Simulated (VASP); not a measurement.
# WSe2 in VASP: notebook

WSe2 is run at these levels: PBE+D3(BJ); tasks: single point.

All numbers are computed with VASP 6.6.1; they aren't measurements. Logs are shortened: lines on timing, memory, paths and dates and some standing lists are left out, and cuts for length are marked.

## Step 1: The cell of the first run

The cell holds a slab with vacuum, 6 atoms: a = 3.285 Å, b = 3.285 Å, c = 24.239 Å, α = 90.00°, β = 90.00°, γ = 120.00°.

## Step 2: Single point, PBE+D3(BJ)

INCAR

```
ALGO = Normal
DIPOL = 0.5 0.5 0.383
EDIFF = 1E-6
ENCUT = 520
GGA = PE
IDIPOL = 3
ISIF = 2
ISMEAR = 0
IVDW = 12
LASPH = T
LCHARG = F
LDIPOL = T
LREAL = F
LWAVE = F
NBANDS = 35
NELM = 80
PREC = Accurate
SIGMA = 0.05
```

KPOINTS

```
k-points
0
Gamma
  9 9 1
```

POSCAR

```
WSe2
1.0
    3.2854929709      0.0000000000      0.0000000000
   -1.6427464855      2.8453203767      0.0000000000
    0.0000000000      0.0000000000     24.2386466774
Se W
4 2
Direct
    0.3333333333      0.6666666667      0.1856539294
    0.3333333333      0.6666666667      0.3246601777
    0.3333333333      0.6666666667      0.4405907426
    0.3333333333      0.6666666667      0.5795969909
    0.6666666667      0.3333333333      0.2551570536
    0.0000000000      1.0000000000      0.5100938667
```

Potentials or basis: VASP PAW PBE potentials, release 64 (Se, W_sv).

Started as:

```
> cat potpaw_PBE.64/Se/POTCAR potpaw_PBE.64/W_sv/POTCAR > POTCAR
> mpirun -np 1 vasp_std > vasp.out
```

OUTCAR:

```text
EDIFF = 1E-6
   ENCUT = 520
   GGA = PE
   ISIF = 2
   ISMEAR = 0
   IVDW = 12
   LASPH = T
   LREAL = F
   NELM = 80
   PREC = Accurate
 IVDW          = 12

 ion  position               nearest neighbor table
   1  0.333  0.667  0.186-   5 2.54   5 2.54   5 2.54
   2  0.333  0.667  0.325-   5 2.54   5 2.54   5 2.54
   3  0.333  0.667  0.441-   6 2.54   6 2.54   6 2.54
   4  0.333  0.667  0.580-   6 2.54   6 2.54   6 2.54
   5  0.667  0.333  0.255-   2 2.54   2 2.54   2 2.54   1 2.54   1 2.54   1 2.54
   6  0.000  0.000  0.510-   3 2.54   3 2.54   3 2.54   4 2.54   4 2.54   4 2.54

  LATTYP: Found a hexagonal cell.
 ALAT       =     3.2854929709
 C/A-ratio  =     7.3774763459

  Lattice vectors:

 A1 = (   3.2854929709,   0.0000000000,   0.0000000000)
 A2 = (  -1.6427464855,   2.8453203767,   0.0000000000)
 A3 = (   0.0000000000,   0.0000000000,  24.2386466774)

Analysis of symmetry for initial positions (statically):
=====================================================================
 Subroutine PRICEL returns:
 Original cell was already a primitive cell.

 Routine SETGRP: Setting up the symmetry group for a
 hexagonal supercell.

 Subroutine GETGRP returns: Found 12 space group operations
 (whereof  6 operations were pure point group operations)
 out of a pool of 24 trial point group operations.

The static configuration has the point symmetry C_3v.
 The point group associated with its full space group is D_3d.

Analysis of symmetry for dynamics (positions and initial velocities):
=====================================================================
 Subroutine PRICEL returns:
 Original cell was already a primitive cell.

 Routine SETGRP: Setting up the symmetry group for a
 hexagonal supercell.

 Subroutine GETGRP returns: Found 12 space group operations
 (whereof  6 operations were pure point group operations)
 out of a pool of 24 trial point group operations.

The dynamic configuration has the point symmetry C_3v.
 The point group associated with its full space group is D_3d.

 Subroutine INISYM returns: Found 12 space group operations
 (whereof  6 operations are pure point group operations),
 and found     1 'primitive' translations

----------------------------------------------------------------------------------------

                                     Primitive cell

  volume of cell :     226.5897

  direct lattice vectors                    reciprocal lattice vectors
     3.285492971  0.000000000  0.000000000     0.304368327  0.175727136  0.000000000
    -1.642746486  2.845320377  0.000000000     0.000000000  0.351454271  0.000000000
     0.000000000  0.000000000 24.238646677     0.000000000  0.000000000  0.041256429

  length of vectors
     3.285492971  3.285492971 24.238646677     0.351454271  0.351454271  0.041256429

  position of ions in fractional coordinates (direct lattice)
     0.333333333  0.666666667  0.185653929
     0.333333333  0.666666667  0.324660178
     0.333333333  0.666666667  0.440590743
     0.333333333  0.666666667  0.579596991
     0.666666667  0.333333333  0.255157054
     0.000000000  0.000000000  0.510093867

  ion indices of the primitive-cell ions
   primitive index   ion index
                 1           1
                 2           2
                 3           3
                 4           4
                 5           5
                 6           6

----------------------------------------------------------------------------------------

 KPOINTS: k-points

Automatic generation of k-mesh.
 Grid dimensions read from file:
 generate k-points for:    9    9    1

 Generating k-lattice:

  Cartesian coordinates                     Fractional coordinates (reciprocal lattice)
     0.033818703  0.019525237  0.000000000     0.111111111  0.000000000  0.000000000
     0.000000000  0.039050475  0.000000000     0.000000000  0.111111111  0.000000000
     0.000000000  0.000000000  0.041256429     0.000000000  0.000000000  1.000000000

  Length of vectors
     0.039050475  0.039050475  0.041256429

  Shift w.r.t. Gamma in fractional coordinates (k-lattice)
     0.000000000  0.000000000  0.000000000

 Subroutine IBZKPT returns following result:
 ===========================================

 Found     12 irreducible k-points:

 Following reciprocal coordinates:
            Coordinates               Weight
  0.000000  0.000000  0.000000      1.000000
  0.111111 -0.000000  0.000000      6.000000
  0.222222  0.000000  0.000000      6.000000
  0.333333 -0.000000  0.000000      6.000000
  0.444444  0.000000  0.000000      6.000000
  0.111111  0.111111  0.000000      6.000000
  0.222222  0.111111  0.000000     12.000000
  0.333333  0.111111  0.000000     12.000000
  0.444444  0.111111  0.000000      6.000000
  0.222222  0.222222  0.000000      6.000000
  0.333333  0.222222  0.000000     12.000000
  0.333333  0.333333  0.000000      2.000000
   k-points           NKPTS =     12   k-points in BZ     NKDIM =     12   number of bands    NBANDS=     35
   number of dos      NEDOS =    301   number of ions     NIONS =      6
   total plane-waves  NPLWV = 103680
   dimension x,y,z NGX =    24 NGY =   24 NGZ =  180
   dimension x,y,z NGXF=    48 NGYF=   48 NGZF=  360
   ions per type =               4   2
   NGX,Y,Z   is equivalent  to a cutoff of  12.14, 12.14, 12.35 a.u.
   NGXF,Y,Z  is equivalent  to a cutoff of  24.29, 24.29, 24.69 a.u.
 SYSTEM =  unknown system
   PREC   = accura    normal or accurate (medium, high low for compatibility)
   ISTART =      0    job   : 0-new  1-cont  2-samecut
   ICHARG =      2    charge: 1-file 2-atom 10-const
   ISPIN  =      1    spin polarized calculation?
   LNONCOLLINEAR =      F non collinear calculations
   LSORBIT =      F    spin-orbit coupling
   LASPH  =      T    aspherical Exc in radial PAW
   ENCUT  =  520.0 eV  38.22 Ry    6.18 a.u.   6.11  6.11 45.07*2*pi/ulx,y,z
   NELM   =     80;   NELMIN=  2; NELMDL= -5     # of ELM steps
   EDIFF  = 0.1E-05   stopping-criterion for ELM
   LREAL  =      F    real-space projection
   EDIFFG = 0.1E-04   stopping-criterion for IOM
   NSW    =      0    number of steps for IOM
   IBRION =     -1    ionic relax: 0-MD 1-quasi-New 2-CG
   NFREE  =      0    steps in history (QN), initial steepest desc. (CG)
   ISIF   =      2    stress and relaxation
   ISYM   =      2    0-nonsym 1-usesym 2-fastsym
   POTIM  = 0.5000    time-step for ionic-motion
   TEBEG  =    0.0;   TEEND  =   0.0 temperature during run
   PSTRESS=    0.0 pullay stress
   NELECT =      52.0000    total number of electrons
   NUPDOWN=      -1.0000    fix difference up-down
   EMIN   =  10.00;   EMAX   =-10.00  energy-range for DOS
   EFERMI =   0.00;   METHOD = LEGACY
   ISMEAR =     0;   SIGMA  =   0.05  broadening in eV -4-tet -1-fermi 0-gaus
   EFERMI_NEDOS =   21; number of points for ismear=-14 and -15
   IALGO  =     38    algorithm
   IMIX   =      4    mixing-type and parameters
     AMIX     =   0.40;   BMIX     =  1.00
     AMIX_MAG =   1.60;   BMIX_MAG =  1.00
  volume/ion in A,a.u.               =      37.76       254.85
  Fermi-wavevector in a.u.,A,eV,Ry     =   1.002296  1.894064 13.668371  1.004597
  Thomas-Fermi vector in A             =   2.134774
   LORBIT       =      0    0 simple, 1 ext, 2 COOP (PROOUT), +10 PAW based schemes
   GGA     = PE    functional components
   LHFCALC =     F    Hartree Fock is set to
   AEXX    =    0.0000 exact exchange contribution
   IVDW    =    12    specifies the selected vdW correction
   LEPSILON=     F    determine dielectric tensor
   LRPA    =     F    only Hartree local field effects (RPA)
 non-spin polarized calculation
 Gauss-broadening in eV      SIGMA  =   0.05
  energy-cutoff  :      520.00
  volume of cell :      226.59
 maximum number of plane-waves:      6144
   NGX = 13   NGY = 13   NGZ = 91

 dipolmoment           0.000000      0.000000      0.000205 electrons x Angstroem

 number of electron      51.9999992 magnetization

 dipolmoment           0.000000      0.000000     -0.000002 electrons x Angstroem

 Free energy of the ion-electron system (eV)
  ---------------------------------------------------
  ext. energy  EPLUGINS =         0.00000000
  ---------------------------------------------------
  free energy    TOTEN  =       -42.59285144 eV

  energy without entropy =      -42.59285144  energy(sigma->0) =      -42.59285144

 E-fermi :   1.8698     XC(G=0):  -6.1434

 val. band max:        1.5140216248   @ k =   0.0000   0.0000   0.0000
 cond. band min:       2.3048835101   @ k =   0.2222   0.1111   0.0000
 fundamental gap:      0.7908618853
 Fermi energy:         1.8697932067

 k-point     1 :       0.0000    0.0000    0.0000
  band No.  band energies     occupation
      1     -73.1559      2.00000
      2     -73.1559      2.00000
      3     -37.4177      2.00000
      4     -37.4177      2.00000
      5     -37.2625      2.00000
      6     -37.2625      2.00000
[... 27 lines left out ...]
     34       4.1769      0.00000
     35       5.2421      0.00000

 k-point     2 :       0.1111   -0.0000    0.0000
  band No.  band energies     occupation
      1     -73.1547      2.00000
      2     -73.1547      2.00000
      3     -37.4124      2.00000
      4     -37.4124      2.00000
      5     -37.2903      2.00000
      6     -37.2903      2.00000
[... 27 lines left out ...]
     34       4.2816      0.00000
     35       5.6450      0.00000
[... 340 lines left out ...]
     34       5.8764      0.00000
     35       6.0049      0.00000

 k-point    12 :       0.3333    0.3333    0.0000
  band No.  band energies     occupation
      1     -73.1442      2.00000
      2     -73.1442      2.00000
      3     -37.4371      2.00000
      4     -37.4371      2.00000
      5     -37.4136      2.00000
      6     -37.4136      2.00000
[... 27 lines left out ...]
     34       6.3428      0.00000
     35       6.3428      0.00000

------------------------ aborting loop because EDIFF is reached ----------------------------------------

 vacuum level on the upper side and lower side of the slab       (xc-potential included)        -0.160        -0.162

 Edisp (eV)   -2.47341

 E8    (eV) :    -1.1382

  FORCE on cell =-STRESS in cart. coord.  units (eV):
  Direction    XX          YY          ZZ          XY          YZ          ZX
  --------------------------------------------------------------------------------------
  -------------------------------------------------------------------------------------
  Total       0.18082     0.18082     5.33750    -0.00000     0.00000    -0.00000
  in kB       1.27852     1.27852    37.74057    -0.00000     0.00000    -0.00000
  external pressure =       13.43 kB  Pullay stress =        0.00 kB

 VOLUME and BASIS-vectors are now :
 -----------------------------------------------------------------------------
  energy-cutoff  :      520.00
  volume of cell :      226.59
      direct lattice vectors                 reciprocal lattice vectors
     3.285492971  0.000000000  0.000000000     0.304368327  0.175727136  0.000000000
    -1.642746486  2.845320377  0.000000000     0.000000000  0.351454271  0.000000000
     0.000000000  0.000000000 24.238646677     0.000000000  0.000000000  0.041256429

 POSITION                                       TOTAL-FORCE (eV/Angst)
 -----------------------------------------------------------------------------------
     -0.00000      1.89688      4.50000         0.000000      0.000000     -0.043516
     -0.00000      1.89688      7.86932        -0.000000      0.000000     -1.279464
     -0.00000      1.89688     10.67932         0.000000     -0.000000      1.279464
     -0.00000      1.89688     14.04865        -0.000000      0.000000      0.043516
      1.64275      0.94844      6.18466         0.000000     -0.000000     -0.221962
      0.00000      0.00000     12.36399        -0.000000      0.000000      0.221962
 -----------------------------------------------------------------------------------
    total drift:                               -0.000000     -0.000000      0.000086

  FREE ENERGIE OF THE ION-ELECTRON SYSTEM (eV)
  ---------------------------------------------------
  free  energy   TOTEN  =       -45.0662602206 eV

  energy  without entropy=      -45.0662602206  energy(sigma->0) =      -45.06626022

 vacuum level on the upper side and lower side of the slab         5.858         5.858
```

Run time: 85 s. Hardware: 1 thread of Intel Xeon 6975P-C (Granite Rapids), shared host; peak memory 0.35 GiB.

What came out:

* Free energy: -45.0663 eV
* Largest force: 1.279 eV/Å
* Band gap on the k mesh: 0.79 eV (least direct gap 1.59 eV)
* Dispersion energy per atom: -0.412 eV

Forces in eV/Å, atoms in the order of the input:
```
Se   0.000  0.000 -0.044
Se   0.000  0.000 -1.279
Se   0.000  0.000  1.279
Se   0.000  0.000  0.044
W    0.000  0.000 -0.222
W    0.000  0.000  0.222
```

Caveat: spin-orbit coupling is left out, which moves the levels of the heavy elements.

## Step 3: Single point, PBE+D3(BJ)

INCAR

```
PREC     = Accurate       # precision mode
ENCUT    = 520            # plane-wave cutoff, eV
EDIFF    = 1E-6           # SCF threshold, eV
ISMEAR   = 0              # smearing method
SIGMA    = 0.05           # smearing width, eV
LREAL    = False          # projectors in reciprocal space
LASPH    = True           # aspherical terms in the spheres
NELM     = 60             # most SCF steps
ALGO     = Normal         # electronic algorithm
ISIF     = 2              # what is computed and relaxed
LWAVE    = False          # write WAVECAR
LCHARG   = True           # write CHGCAR
LDIPOL   = True         
IDIPOL   = 3            
DIPOL    = 0.5 0.5 0.393
GGA      = PE             # functional
IVDW     = 12             # dispersion correction
LELF     = True           # ELF
LVHAR    = True         
LVACPOTAV= True         
NBANDS   = 35             # bands
```

KPOINTS

```
Automatic mesh
0
Gamma
  9 9 1
```

POSCAR

```
WSe2
1.0
    3.2854929709      0.0000000000      0.0000000000
   -1.6427464855      2.8453203767      0.0000000000
    0.0000000000      0.0000000000     24.2386466774
Se W
4 2
Direct
    0.3333333333      0.6666666667      0.1856539294
    0.3333333333      0.6666666667      0.3246601777
    0.3333333333      0.6666666667      0.4620440855
    0.3333333333      0.6666666667      0.6010503338
    0.6666666667      0.3333333333      0.2551570536
    0.0000000000      1.0000000000      0.5315472097
```

Potentials or basis: VASP PAW PBE potentials, release 64 (Se, W_sv).

Started as:

```
> cat potpaw_PBE.64/Se/POTCAR potpaw_PBE.64/W_sv/POTCAR > POTCAR
> mpirun -np 1 vasp_std > vasp.out
```

Run time: 94 s. Hardware: 1 thread of Intel Xeon 6975P-C (Granite Rapids), shared host; peak memory 0.35 GiB.

The run converged. Its results:

```yaml
Free_energy: -45.4484 eV
Largest_force: 0.158 eV/Å
Band_gap_on_the_k_mesh: 1.47 eV (least direct gap 1.67 eV)
Dispersion_energy_per_atom: -0.392 eV
```

Forces in eV/Å, atoms in the order of the input:
```
Se   0.000  0.000 -0.040
Se   0.000  0.000 -0.158
Se   0.000  0.000  0.158
Se   0.000  0.000  0.040
W    0.000  0.000 -0.021
W    0.000  0.000  0.021
```

Levels at points of the mesh, in eV from the valence-band top:
```csv
k point,band 22,band 23,band 24,band 25,band 26,band 27,band 28,band 29,band 30,band 31
"(0.00, 0.00, 0.00)",-1.25,-1.22,-1.22,-0.68,0.00,2.85,2.85,2.95,2.95,3.04
```

Caveat: spin-orbit coupling is left out, which moves the levels of the heavy elements.
